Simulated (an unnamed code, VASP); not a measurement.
Al3GaN4 in VASP and in the unnamed code

```
CELL_PARAMETERS angstrom
3.14236 0.00000 0.00000
0.00000 3.14236 0.00000
0.00000 0.00000 8.85770
ATOMIC_POSITIONS crystal
Al 0.50000 0.50000 0.25415
Al 0.00000 0.00000 0.50000
Al 0.50000 0.50000 0.74585
Ga 0.00000 0.00000 0.00000
N 0.50000 0.00000 0.13276
N 0.00000 0.50000 0.37697
N 0.50000 0.00000 0.62303
N 0.00000 0.50000 0.86724
```

Alike in both runs: functional PBE; k mesh 6 × 6 × 2; occupations gaussian, width 0.1 eV; no spin polarisation.

The unnamed code relaxed the structure, and its values are those at the end. VASP's run is a single point on that final structure, the one shown.

|  | VASP | unnamed code |
| --- | --- | --- |
| version | VASP 6.6.1 | unnamed code |
| potentials or method | VASP PAW PBE potentials, release 64 (Al, Ga_d, N), cutoff 520 eV | scalar-relativistic, plane waves, PAW |
| valence electrons in the cell | 42 | 42 |

VASP gave:

- gap on the k mesh at the Fermi level (eV): 3.22
- least direct gap on the mesh (eV): 3.22
- pressure (GPa): -0.2
- rms of the force components (eV/Å): 0.009

**Question.** Which values does the unnamed code return?

**Answer.** gap on the k mesh at the Fermi level (eV): 3.21; least direct gap on the mesh (eV): 3.21; pressure (GPa): 0.0; rms of the force components (eV/Å): 0.002.

With one functional, cell and mesh, what is left measures potentials, basis and numerics.

How long it took:

- unnamed code: 47 s of wall time on 1 thread of an Intel Xeon at 2.7 GHz, started by `dft run input.yaml --threads 1 --pin off --max-ram 2560MiB --backend cpu --events-out ev --progress --plain --runs-dir out`.

Each time is that of a single run on a shared host, so it is rough. The unnamed code's time covers its whole relaxation, of 7 steps. The unnamed code was a development build. These times show the scale of the cost.
